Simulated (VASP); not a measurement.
# PtSe2 in VASP: single point with HSE06

Aim: the single point of PtSe2 with HSE06.

Everything below comes from runs of VASP 6.6.1. Logs are shortened: lines on timing, memory, paths and dates and some standing lists are left out, and cuts for length are marked.

## Step 1: The cell of the first run

The cell holds a sheet with vacuum, 3 atoms: a = 3.730 Å, b = 3.730 Å, c = 29.040 Å, α = 90.00°, β = 90.00°, γ = 120.00°.

## Step 2: Single point, HSE06

The input, POSCAR:

```
PtSe2
1.0
    3.7300000000      0.0000000000      0.0000000000
   -1.8650000000      3.2302747561      0.0000000000
    0.0000000000      0.0000000000     29.0400000032
Se Pt
2 1
Direct
    0.6666666667      0.3333333333      0.3096390682
    0.3333333333      0.6666666667      0.4004160281
    0.0000000000      0.0000000000      0.3550275482
```

The input, INCAR.step1:

```
SYSTEM = PtSe2
PREC = Accurate ; ENCUT = 520
EDIFF = 1E-5 ; ISMEAR = 0
SIGMA = 0.01 ; LREAL = .FALSE.
LASPH = .TRUE. ; NELM = 80
ALGO = Normal ; ISIF = 2
LWAVE = .TRUE. ; LCHARG = .FALSE.
LDIPOL = .TRUE. ; IDIPOL = 3
DIPOL = 0.5 0.5 0.355 ; NBANDS = 18
GGA = PE ; KPAR = 4
```

The input, INCAR.step2:

```
SYSTEM = PtSe2
PREC = Accurate ; ENCUT = 520
EDIFF = 1E-6 ; ISMEAR = 0
SIGMA = 0.01 ; LREAL = .FALSE.
LASPH = .TRUE. ; NELM = 80
ALGO = Normal ; ISIF = 2
LWAVE = .FALSE. ; LCHARG = .FALSE.
LDIPOL = .TRUE. ; IDIPOL = 3
DIPOL = 0.5 0.5 0.355 ; GGA = PE
LHFCALC = .TRUE. ; HFSCREEN = 0.2079
PRECFOCK = Normal ; NBANDS = 18
ISTART = 1 ; KPAR = 4
```

The input, KPOINTS:

```
regular mesh
0
G
  8 8 1
  0 0 0
```

Potentials or basis: VASP PAW PBE potentials, release 64 (Se, Pt).

Started as:

```console
$ cat potpaw_PBE.64/Se/POTCAR potpaw_PBE.64/Pt/POTCAR > POTCAR
$ cp INCAR.step1 INCAR
$ mpirun -np 4 vasp_std > vasp.out
$ cp INCAR.step2 INCAR
$ mpirun -np 4 vasp_std > vasp.out
```

OUTCAR:

```text
SYSTEM = PtSe2
   PREC = Accurate
   ENCUT = 520
   EDIFF = 1E-6
   ISMEAR = 0
   LREAL = .FALSE.
   LASPH = .TRUE.
   NELM = 80
   ISIF = 2
   GGA = PE
   LHFCALC = .TRUE.
   HFSCREEN = 0.2079
   PRECFOCK = Normal
   ISTART = 1

 ion  position               nearest neighbor table
   1  0.667  0.333  0.310-   3 2.52   3 2.52   3 2.52
   2  0.333  0.667  0.400-   3 2.52   3 2.52   3 2.52
   3  0.000  0.000  0.355-   2 2.52   2 2.52   2 2.52   1 2.52   1 2.52   1 2.52

  LATTYP: Found a hexagonal cell.
 ALAT       =     3.7300000000
 C/A-ratio  =     7.7855227891

  Lattice vectors:

 A1 = (   3.7300000000,   0.0000000000,   0.0000000000)
 A2 = (  -1.8650000000,   3.2302747561,   0.0000000000)
 A3 = (   0.0000000000,   0.0000000000,  29.0400000032)

Analysis of symmetry for initial positions (statically):
=====================================================================
 Subroutine PRICEL returns:
 Original cell was already a primitive cell.

 Routine SETGRP: Setting up the symmetry group for a
 hexagonal supercell.

 Subroutine GETGRP returns: Found 12 space group operations
 (whereof  6 operations were pure point group operations)
 out of a pool of 24 trial point group operations.

The static configuration has the point symmetry C_3v.
 The point group associated with its full space group is D_3d.

Analysis of symmetry for dynamics (positions and initial velocities):
=====================================================================
 Subroutine PRICEL returns:
 Original cell was already a primitive cell.

 Routine SETGRP: Setting up the symmetry group for a
 hexagonal supercell.

 Subroutine GETGRP returns: Found 12 space group operations
 (whereof  6 operations were pure point group operations)
 out of a pool of 24 trial point group operations.

The dynamic configuration has the point symmetry C_3v.
 The point group associated with its full space group is D_3d.

 Subroutine INISYM returns: Found 12 space group operations
 (whereof  6 operations are pure point group operations),
 and found     1 'primitive' translations

----------------------------------------------------------------------------------------

                                     Primitive cell

  volume of cell :     349.9008

  direct lattice vectors                    reciprocal lattice vectors
     3.730000000  0.000000000  0.000000000     0.268096515  0.154785595  0.000000000
    -1.865000000  3.230274756  0.000000000     0.000000000  0.309571190  0.000000000
[... 88 lines left out ...]
   EFERMI_NEDOS =   21; number of points for ismear=-14 and -15
   IALGO  =     38    algorithm
   IMIX   =      1    mixing-type and parameters
     AMIX     =   0.40;   BMIX     =  1.00
     AMIX_MAG =   1.60;   BMIX_MAG =  1.00
  volume/ion in A,a.u.               =     116.63       787.08
  Fermi-wavevector in a.u.,A,eV,Ry     =   0.650980  1.230173  5.765802  0.423775
  Thomas-Fermi vector in A             =   1.720432
   LORBIT       =      0    0 simple, 1 ext, 2 COOP (PROOUT), +10 PAW based schemes
   GGA     = PE    functional components
   LHFCALC =     T    Hartree Fock is set to
   PRECFOCK=normal    Normal, Fast or Accurate (Low or Medium for compatibility)
   ENCUT4O =  -1.0   cutoff for four orbital integrals eV
   NKREDX  =     1    reduce k-point grid by
   NKREDY  =     1    reduce k-point grid by
   NKREDZ  =     1    reduce k-point grid by
   AEXX    =    0.2500 exact exchange contribution
   HFSCREEN=    0.2079 screening length (either q_TF or 0.3 A-1)
   HFSCREENC=   0.2079 screening length for correlation (either q_TF or 0.3 A-1)
   ENCUTFOCK=  -1.0 apply spherical cutoff to Coloumb kernel
   IVDW    =     0    specifies the selected vdW correction
   LEPSILON=     F    determine dielectric tensor
   LRPA    =     F    only Hartree local field effects (RPA)
 non-spin polarized calculation
 Gauss-broadening in eV      SIGMA  =   0.01
  energy-cutoff  :      520.00
  volume of cell :      349.90
 maximum number of plane-waves:      9457
 NGX is ok and might be reduce to    28

 number of electron      21.9999997 magnetization

 dipolmoment           0.000000      0.000000     -0.000000 electrons x Angstroem

 Free energy of the ion-electron system (eV)
  ---------------------------------------------------
  ext. energy  EPLUGINS =         0.00000000
  ---------------------------------------------------
  free energy    TOTEN  =       -17.25917360 eV

  energy without entropy =      -17.25917360  energy(sigma->0) =      -17.25917360

 E-fermi :  -4.1786     XC(G=0):  -1.9921

 val. band max:       -4.2450406904   @ k =   0.0000   0.0000   0.0000
 cond. band min:      -2.3121359190   @ k =   0.2500   0.0000   0.0000
 fundamental gap:      1.9329047715
 Fermi energy:        -4.1785631061

 k-point     1 :       0.0000    0.0000    0.0000
  band No.  band energies     occupation
      1     -19.5931      2.00000
      2     -17.6327      2.00000
      3     -10.0728      2.00000
      4      -9.9142      2.00000
      5      -9.9142      2.00000
      6      -7.8780      2.00000
[... 187 lines left out ...]
      5      -9.3234      2.00000
      6      -8.2200      2.00000
[... 10 lines left out ...]
     17       5.3741      0.00000
     18       5.4882      0.00000

------------------------ aborting loop because EDIFF is reached ----------------------------------------

 vacuum level on the upper side and lower side of the slab       (xc-potential included)        -0.057        -0.057

  FORCE on cell =-STRESS in cart. coord.  units (eV):
  Direction    XX          YY          ZZ          XY          YZ          ZX
  --------------------------------------------------------------------------------------
  -------------------------------------------------------------------------------------
  Total       -1.7452153     -1.7452153     -1.1843543      0.0000000      0.0000000      0.0000000
  in kB       -7.9912493     -7.9912493     -5.4230961      0.0000000      0.0000000      0.0000000
  external PRESSURE =      -7.1351982 kB  Pullay stress =       0.0000000 kB

 VOLUME and BASIS-vectors are now :
 -----------------------------------------------------------------------------
  energy-cutoff  :      520.00
  volume of cell :      349.90
      direct lattice vectors                 reciprocal lattice vectors
     3.730000000  0.000000000  0.000000000     0.268096515  0.154785595  0.000000000
    -1.865000000  3.230274756  0.000000000     0.000000000  0.309571190  0.000000000
     0.000000000  0.000000000 29.040000003     0.000000000  0.000000000  0.034435262

 POSITION                                       TOTAL-FORCE (eV/Angst)
 -----------------------------------------------------------------------------------
      1.86500      1.07676      8.99192         0.000000      0.000000      0.445489
     -0.00000      2.15352     11.62808        -0.000000     -0.000000     -0.445489
      0.00000      0.00000     10.31000         0.000000     -0.000000      0.000000
 -----------------------------------------------------------------------------------
    total drift:                               -0.000000      0.000000      0.000007

  FREE ENERGIE OF THE ION-ELECTRON SYSTEM (eV)
  ---------------------------------------------------
  free  energy   TOTEN  =       -17.2591735994 eV

  energy  without entropy=      -17.2591735994  energy(sigma->0) =      -17.25917360

 vacuum level on the upper side and lower side of the slab         1.867         1.867
```

Wall time 37 min (4 MPI ranks of Oxide Virtual Turin-like, shared host); peak memory 0.63 GiB.

Results:

- Free energy: -17.2592 eV
- Largest force: 0.445 eV/Å
- Band gap on the k mesh: 1.93 eV (least direct gap 2.26 eV)

Forces in eV/Å, atoms in the order of the input:
```
Se   0.000  0.000  0.445
Se   0.000  0.000 -0.445
Pt   0.000  0.000  0.000
```

Levels at points of the mesh, in eV from the valence-band top:
| k point | band 7 | band 8 | band 9 | band 10 | band 11 | band 12 | band 13 | band 14 | band 15 | band 16 |
| --- | --- | --- | --- | --- | --- | --- | --- | --- | --- | --- |
| (0.00, 0.00, 0.00) | -3.63 | -1.75 | -0.62 | 0.00 | 0.00 | 3.57 | 3.57 | 5.27 | 5.83 | 6.16 |
| (0.50, 0.00, 0.00) | -3.15 | -2.99 | -2.51 | -2.00 | -1.57 | 3.04 | 3.35 | 5.54 | 7.03 | 8.37 |

Caveat: the PAW data sets were made with another functional, which shifts forces and pressure a little; spin-orbit coupling is left out, which moves the levels of the heavy elements.
